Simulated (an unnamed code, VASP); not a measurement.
**Ba3Hf2O7 in VASP and in the unnamed code**

```
Ba O Hf
1.0
     4.20662    0.00000    0.00000
     0.00000    4.20662    0.00000
     0.00000    0.00000   22.41324
Ba O Hf
3 7 2
Direct
  0.00000 0.00000 0.31841
  0.00000 0.00000 0.50000
  0.00000 0.00000 0.68159
  0.50000 0.50000 0.31267
  0.00000 0.50000 0.40521
  0.50000 0.00000 0.40521
  0.50000 0.50000 0.50000
  0.00000 0.50000 0.59479
  0.50000 0.00000 0.59479
  0.50000 0.50000 0.68733
  0.50000 0.50000 0.40417
  0.50000 0.50000 0.59583
```

Alike in both runs: functional PBE; k mesh 6 × 6 × 1; occupations gaussian, width 0.03 eV; no spin polarisation.

The unnamed code relaxed the structure, and its values are those at the end. VASP's run is a single point on that final structure, the one shown.

|  | VASP | unnamed code |
| --- | --- | --- |
| version | VASP 6.6.1 | unnamed code |
| potentials or method | VASP PAW PBE potentials, release 64 (Ba_sv, O, Hf_pv) | scalar-relativistic, plane waves, PAW |
| plane-wave cutoff (eV) | 520 | 420 |
| valence electrons in the cell | 92 | 124 |

|  | VASP | unnamed code | unnamed code less VASP |
| --- | --- | --- | --- |
| gap on the k mesh at the Fermi level (eV) | 2.86 | 2.87 | +0.003 |
| least direct gap on the mesh (eV) | 2.98 | 2.98 | 0.000 |
| rms of the force components (eV/Å) | 0.046 | 0.000 | -0.0454 |

With one functional, cell and mesh, what is left measures potentials, basis and numerics. VASP's potentials hold 92 valence electrons a cell and the unnamed code's 124, so a difference there can come from the potentials and not from the codes. The unnamed code's warnings: xc potential rough in thin density.

Spin-orbit coupling is off throughout.

Run times:

|  | VASP | unnamed code |
| --- | --- | --- |
| wall time | not given | 40 s |
| run on | 1 core | 4 threads |
| processor | virtual AMD Turin | Intel Xeon Platinum 8488C (Sapphire Rapids) |
| launch command | `mpirun -np 1 vasp_std > vasp.out` | `dft run input.yaml --threads 4 --pin off --max-ram 10240MiB --backend cpu --events-out ev --progress --plain --runs-dir out` |

Each run was timed once on a shared host, so it is rough. The unnamed code's time covers its whole relaxation, of 5 steps. The unnamed code was a development build. These times show the scale of the cost.
